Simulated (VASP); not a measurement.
# MgS (Fm-3m) in VASP: relaxation of cell and atoms with r2SCAN

Aim: the relaxation of cell and atoms of MgS with r2SCAN.

All numbers are computed with VASP 6.6.1; they aren't measurements. Logs are shortened: lines on timing, memory, paths and dates and some standing lists are left out, and cuts for length are marked.

## Step 1: The cell of the first run

It takes space group Fm-3m (No. 225, cubic). The conventional cell has a = 5.209 Å, b = 5.209 Å, c = 5.209 Å, α = 90.00°, β = 90.00°, γ = 90.00°. Mg (site symmetry m-3m) has 6 S at 2.60 Å within 3.4 Å. S (site symmetry m-3m) has 6 Mg at 2.60 Å within 3.4 Å.

## Step 2: Relaxation of cell and atoms, r2SCAN

Contents of POSCAR:

```
MgS
1.0
    0.0000000000      2.6043975600      2.6043975600
    2.6043975600      0.0000000000      2.6043975600
    2.6043975600      2.6043975600      0.0000000000
Mg S
1 1
Direct
    0.0000000000      0.0000000000      0.0000000000
    0.5000000000      0.5000000000      0.5000000000
```

Contents of INCAR.step1:

```
SYSTEM = MgS
  PREC = Accurate
  ENCUT = 660
  ISMEAR = 0
  SIGMA = 0.02
  LREAL = .FALSE.
  LASPH = .TRUE.
  NELM = 120
  GGA = PE
  ALGO = Normal
  EDIFF = 1E-5
  LWAVE = .TRUE.
  LCHARG = .FALSE.
  GGA_COMPAT = .FALSE.
  IBRION = 2
  ISIF = 3
  EDIFFG = -0.005
  NELMIN = 4
  NSW = 100
```

Contents of INCAR.step2:

```
SYSTEM = MgS
  PREC = Accurate
  ENCUT = 660
  EDIFF = 1E-7
  ISMEAR = 0
  SIGMA = 0.02
  LREAL = .FALSE.
  LASPH = .TRUE.
  NELM = 120
  ALGO = Normal
  ISIF = 3
  LWAVE = .FALSE.
  LCHARG = .FALSE.
  METAGGA = R2SCAN
  LMIXTAU = .TRUE.
  IBRION = 2
  NSW = 100
  EDIFFG = -0.002
  ISTART = 1
  GGA_COMPAT = .FALSE.
  NELMIN = 4
```

Contents of KPOINTS:

```
regular mesh
0
G
  8 8 8
  0 0 0
```

Potentials or basis: VASP PAW PBE potentials, release 64 (Mg, S).

Launch:

```sh
cat potpaw_PBE.64/Mg/POTCAR potpaw_PBE.64/S/POTCAR > POTCAR
cp INCAR.step1 INCAR
mpirun -np 1 vasp_std > vasp.out
cp INCAR.step2 INCAR
mpirun -np 1 vasp_std > vasp.out
```

OUTCAR:

```text
SYSTEM = MgS
   PREC = Accurate
   ENCUT = 660
   EDIFF = 1E-7
   ISMEAR = 0
   LREAL = .FALSE.
   LASPH = .TRUE.
   NELM = 120
   ISIF = 3
   METAGGA = R2SCAN
   IBRION = 2
   NSW = 100
   EDIFFG = -0.002
   ISTART = 1
   NELMIN = 4

 ion  position               nearest neighbor table
   1  0.000  0.000  0.000-   2 2.60   2 2.60   2 2.60   2 2.60   2 2.60   2 2.60
   2  0.500  0.500  0.500-   1 2.60   1 2.60   1 2.60   1 2.60   1 2.60   1 2.60

  LATTYP: Found a face centered cubic cell.
 ALAT       =     5.2087951200

  Lattice vectors:

 A1 = (   0.0000000000,   2.6043975600,   2.6043975600)
 A2 = (   2.6043975600,   0.0000000000,   2.6043975600)
 A3 = (   2.6043975600,   2.6043975600,   0.0000000000)

Analysis of symmetry for initial positions (statically):
=====================================================================
 Subroutine PRICEL returns:
 Original cell was already a primitive cell.

 Routine SETGRP: Setting up the symmetry group for a
 face centered cubic supercell.

 Subroutine GETGRP returns: Found 48 space group operations
 (whereof 48 operations were pure point group operations)
 out of a pool of 48 trial point group operations.

The static configuration has the point symmetry O_h .

Analysis of symmetry for dynamics (positions and initial velocities):
=====================================================================
 Subroutine PRICEL returns:
 Original cell was already a primitive cell.

 Routine SETGRP: Setting up the symmetry group for a
 face centered cubic supercell.

 Subroutine GETGRP returns: Found 48 space group operations
 (whereof 48 operations were pure point group operations)
 out of a pool of 48 trial point group operations.

The dynamic configuration has the point symmetry O_h .

 Subroutine INISYM returns: Found 48 space group operations
 (whereof 48 operations are pure point group operations),
 and found     1 'primitive' translations

----------------------------------------------------------------------------------------

                                     Primitive cell

  volume of cell :      35.3307

  direct lattice vectors                    reciprocal lattice vectors
     0.000000000  2.604397560  2.604397560    -0.191982978  0.191982978  0.191982978
     2.604397560  0.000000000  2.604397560     0.191982978 -0.191982978  0.191982978
     2.604397560  2.604397560  0.000000000     0.191982978  0.191982978 -0.191982978

  length of vectors
     3.683174351  3.683174351  3.683174351     0.332524272  0.332524272  0.332524272

  position of ions in fractional coordinates (direct lattice)
     0.000000000  0.000000000  0.000000000
     0.500000000  0.500000000  0.500000000

  ion indices of the primitive-cell ions
   primitive index   ion index
                 1           1
                 2           2

----------------------------------------------------------------------------------------

 KPOINTS: regular mesh

Automatic generation of k-mesh.
 Grid dimensions read from file:
 generate k-points for:    8    8    8

 Generating k-lattice:

  Cartesian coordinates                     Fractional coordinates (reciprocal lattice)
    -0.023997872  0.023997872  0.023997872     0.125000000  0.000000000  0.000000000
     0.023997872 -0.023997872  0.023997872     0.000000000  0.125000000  0.000000000
     0.023997872  0.023997872 -0.023997872     0.000000000  0.000000000  0.125000000

  Length of vectors
     0.041565534  0.041565534  0.041565534

  Shift w.r.t. Gamma in fractional coordinates (k-lattice)
     0.000000000  0.000000000  0.000000000

 Subroutine IBZKPT returns following result:
 ===========================================

 Found     29 irreducible k-points:

 Following reciprocal coordinates:
            Coordinates               Weight
  0.000000  0.000000  0.000000      1.000000
  0.125000  0.000000  0.000000      8.000000
  0.250000  0.000000  0.000000      8.000000
  0.375000  0.000000  0.000000      8.000000
  0.500000  0.000000  0.000000      4.000000
  0.125000  0.125000  0.000000      6.000000
[... 16 lines left out ...]
  0.500000  0.250000  0.125000     48.000000
 -0.375000  0.250000  0.125000     24.000000
 [... further k-points ...]
   k-points           NKPTS =     29   k-points in BZ     NKDIM =     29   number of bands    NBANDS=      8
   number of dos      NEDOS =    301   number of ions     NIONS =      2
   total plane-waves  NPLWV =  32768
   dimension x,y,z NGX =    32 NGY =   32 NGZ =   32
   dimension x,y,z NGXF=    64 NGYF=   64 NGZF=   64
   ions per type =               1   1
   NGX,Y,Z   is equivalent  to a cutoff of  14.44, 14.44, 14.44 a.u.
   NGXF,Y,Z  is equivalent  to a cutoff of  28.89, 28.89, 28.89 a.u.
 SYSTEM =  MgS
   PREC   = accura    normal or accurate (medium, high low for compatibility)
   ISTART =      1    job   : 0-new  1-cont  2-samecut
   ICHARG =      0    charge: 1-file 2-atom 10-const
   ISPIN  =      1    spin polarized calculation?
   LNONCOLLINEAR =      F non collinear calculations
   LSORBIT =      F    spin-orbit coupling
   LASPH  =      T    aspherical Exc in radial PAW
   ENCUT  =  660.0 eV  48.51 Ry    6.96 a.u.   7.72  7.72  7.72*2*pi/ulx,y,z
   NELM   =    120;   NELMIN=  4; NELMDL=  0     # of ELM steps
   EDIFF  = 0.1E-06   stopping-criterion for ELM
   LREAL  =      F    real-space projection
   EDIFFG = -.2E-02   stopping-criterion for IOM
   NSW    =    100    number of steps for IOM
   IBRION =      2    ionic relax: 0-MD 1-quasi-New 2-CG
   NFREE  =      1    steps in history (QN), initial steepest desc. (CG)
   ISIF   =      3    stress and relaxation
   ISYM   =      2    0-nonsym 1-usesym 2-fastsym
   POTIM  = 0.5000    time-step for ionic-motion
   TEBEG  =    0.0;   TEEND  =   0.0 temperature during run
   PSTRESS=    0.0 pullay stress
   NELECT =       8.0000    total number of electrons
   NUPDOWN=      -1.0000    fix difference up-down
   EMIN   =  10.00;   EMAX   =-10.00  energy-range for DOS
   EFERMI =   0.00;   METHOD = LEGACY
   ISMEAR =     0;   SIGMA  =   0.02  broadening in eV -4-tet -1-fermi 0-gaus
   EFERMI_NEDOS =   21; number of points for ismear=-14 and -15
   IALGO  =     38    algorithm
   IMIX   =      4    mixing-type and parameters
     AMIX     =   0.40;   BMIX     =  1.00
     AMIX_MAG =   1.60;   BMIX_MAG =  1.00
  volume/ion in A,a.u.               =      17.67       119.21
  Fermi-wavevector in a.u.,A,eV,Ry     =   0.997825  1.885615 13.546695  0.995654
  Thomas-Fermi vector in A             =   2.130007
   LORBIT       =      0    0 simple, 1 ext, 2 COOP (PROOUT), +10 PAW based schemes
   METAGGA = R2SCAN    functional components
   LHFCALC =     F    Hartree Fock is set to
   AEXX    =    0.0000 exact exchange contribution
   IVDW    =     0    specifies the selected vdW correction
   LEPSILON=     F    determine dielectric tensor
   LRPA    =     F    only Hartree local field effects (RPA)
 conjugate gradient relaxation of ions
 non-spin polarized calculation
 Gauss-broadening in eV      SIGMA  =   0.02
  energy-cutoff  :      660.00
  volume of cell :       35.33
 maximum number of plane-waves:      1380
   NGX = 15   NGY = 15   NGZ = 15

--------------------------------------- Ionic step        1  -------------------------------------------

 number of electron       8.0000001 magnetization

 Free energy of the ion-electron system (eV)
  ---------------------------------------------------
  ext. energy  EPLUGINS =         0.00000000
  ---------------------------------------------------
  free energy    TOTEN  =       -15.51092165 eV

  energy without entropy =      -15.51092165  energy(sigma->0) =      -15.51092165

------------------------ aborting loop because EDIFF is reached ----------------------------------------

  FORCE on cell =-STRESS in cart. coord.  units (eV):
  Direction    XX          YY          ZZ          XY          YZ          ZX
  --------------------------------------------------------------------------------------
  -------------------------------------------------------------------------------------
  Total       -0.1564911     -0.1564911     -0.1564911      0.0000000      0.0000000      0.0000000
  in kB       -7.0965705     -7.0965705     -7.0965705      0.0000000      0.0000000      0.0000000
  external PRESSURE =      -7.0965705 kB  Pullay stress =       0.0000000 kB

 VOLUME and BASIS-vectors are now :
 -----------------------------------------------------------------------------
  energy-cutoff  :      660.00
  volume of cell :       35.33
      direct lattice vectors                 reciprocal lattice vectors
     0.000000000  2.604397560  2.604397560    -0.191982978  0.191982978  0.191982978
     2.604397560  0.000000000  2.604397560     0.191982978 -0.191982978  0.191982978
     2.604397560  2.604397560  0.000000000     0.191982978  0.191982978 -0.191982978
[... 73 lines left out ...]
 POSITION                                       TOTAL-FORCE (eV/Angst)
 -----------------------------------------------------------------------------------
      0.00000      0.00000      0.00000         0.000000      0.000000      0.000000
      2.59655      2.59655      2.59655        -0.000000     -0.000000     -0.000000
 -----------------------------------------------------------------------------------
    total drift:                               -0.000000     -0.000000      0.000000

  FREE ENERGIE OF THE ION-ELECTRON SYSTEM (eV)
  ---------------------------------------------------
  free  energy   TOTEN  =       -15.5116429118 eV

  energy  without entropy=      -15.5116429118  energy(sigma->0) =      -15.51164291

--------------------------------------- Ionic step        4  -------------------------------------------

 number of electron       8.0000001 magnetization

 Free energy of the ion-electron system (eV)
  ---------------------------------------------------
  ext. energy  EPLUGINS =         0.00000000
  ---------------------------------------------------
  free energy    TOTEN  =       -15.51163964 eV

  energy without entropy =      -15.51163964  energy(sigma->0) =      -15.51163964

 E-fermi :   3.6978     XC(G=0): -10.1145

 val. band max:        3.5422218874   @ k =   0.0000   0.0000   0.0000
 cond. band min:       6.9875924735   @ k =   0.5000   0.5000   0.0000
 fundamental gap:      3.4453705860
 Fermi energy:         3.6977580683

 k-point     1 :       0.0000    0.0000    0.0000
  band No.  band energies     occupation
      1      -9.6733      2.00000
      2       3.5422      2.00000
      3       3.5422      2.00000
      4       3.5422      2.00000
      5       8.2035      0.00000
      6      12.0688      0.00000
      7      12.0688      0.00000
      8      12.0688      0.00000

 k-point     2 :       0.1250    0.0000    0.0000
  band No.  band energies     occupation
      1      -9.5168      2.00000
      2       2.5250      2.00000
      3       3.4354      2.00000
      4       3.4354      2.00000
      5       8.9566      0.00000
      6      11.8045      0.00000
      7      12.3336      0.00000
      8      12.3336      0.00000
[... 221 lines left out ...]
 k-point    23 :       0.5000    0.2500    0.1250
  band No.  band energies     occupation
      1      -8.3291      2.00000
      2      -0.4212      2.00000
      3       1.5063      2.00000
      4       2.5217      2.00000
      5       9.8378      0.00000
      6      10.6114      0.00000
      7      12.0512      0.00000
      8      13.3308      0.00000

 k-point    24 :      -0.3750    0.2500    0.1250
  band No.  band energies     occupation
      1      -8.1223      2.00000
      2      -0.8305      2.00000
      3       1.3608      2.00000
      4       2.3578      2.00000
      5       9.7751      0.00000
      6      10.3291      0.00000
      7      12.6588      0.00000
      8      13.7962      0.00000

 [... further k-points ...]

------------------------ aborting loop because EDIFF is reached ----------------------------------------

  FORCE on cell =-STRESS in cart. coord.  units (eV):
  Direction    XX          YY          ZZ          XY          YZ          ZX
  --------------------------------------------------------------------------------------
  -------------------------------------------------------------------------------------
  Total       -0.0038278     -0.0038278     -0.0038278     -0.0000000     -0.0000000      0.0000000
  in kB       -0.1750994     -0.1750994     -0.1750994     -0.0000000     -0.0000000      0.0000000
  external PRESSURE =      -0.1750994 kB  Pullay stress =       0.0000000 kB

 VOLUME and BASIS-vectors are now :
 -----------------------------------------------------------------------------
  energy-cutoff  :      660.00
  volume of cell :       35.02
      direct lattice vectors                 reciprocal lattice vectors
    -0.000000000  2.596851194  2.596851194    -0.192540875  0.192540875  0.192540875
     2.596851194 -0.000000000  2.596851194     0.192540875 -0.192540875  0.192540875
     2.596851194  2.596851194  0.000000000     0.192540875  0.192540875 -0.192540875

 POSITION                                       TOTAL-FORCE (eV/Angst)
 -----------------------------------------------------------------------------------
      0.00000      0.00000      0.00000         0.000000     -0.000000     -0.000000
      2.59685      2.59685      2.59685        -0.000000      0.000000      0.000000
 -----------------------------------------------------------------------------------
    total drift:                               -0.000000     -0.000000      0.000000

  FREE ENERGIE OF THE ION-ELECTRON SYSTEM (eV)
  ---------------------------------------------------
  free  energy   TOTEN  =       -15.5116396373 eV

  energy  without entropy=      -15.5116396373  energy(sigma->0) =      -15.51163964

 reached required accuracy - stopping structural energy minimisation
```

It took 2.5 min on 1 thread of Intel Xeon 8481C, shared host; peak memory 0.2 GiB.

Results:

* Free energy: -15.5116 eV
* Relaxed volume: 17.51 Å³/atom
* Relaxed cell: a = 3.673 Å, b = 3.673 Å, c = 3.673 Å, α = 60.00°, β = 60.00°, γ = 60.00°
* Space group after relaxing (to 0.1 Å): Fm-3m (No. 225)
* Energy gained by relaxing: 0.4 meV/atom
* Ionic steps: 4
* Pressure after relaxing: 0.0 GPa
* Band gap on the k mesh: 3.45 eV (least direct gap 4.66 eV)

The path:
```tsv
step	energy change (eV)	largest force (eV/Å)	pressure (GPa)	volume (Å³)
1	0.0000	0.0000	-0.71	35.33
2	-0.0007	0.0000	0.19	34.93
3	-0.0007	0.0000	0.03	35.01
4	-0.0007	0.0000	-0.02	35.02
```

Final structure:
```
Mg S
1.0
     0.00000    2.59685    2.59685
     2.59685    0.00000    2.59685
     2.59685    2.59685    0.00000
Mg S
1 1
Direct
  0.00000 0.00000 0.00000
  0.50000 0.50000 0.50000
```

Levels at points of the mesh, in eV from the valence-band top:
```csv
k point,band 2,band 3,band 4,band 5,band 6,band 7
"(0.00, 0.00, 0.00)",0.00,0.00,0.00,4.66,8.53,8.53
"(0.50, 0.00, 0.00)",-4.91,-0.63,-0.63,5.22,7.51,7.51
"(0.50, 0.50, 0.00)",-4.30,-1.74,-1.74,3.45,4.91,13.20
```

Caveat: the PAW data sets were made with another functional, which shifts forces and pressure a little. A k mesh can miss the band edges.
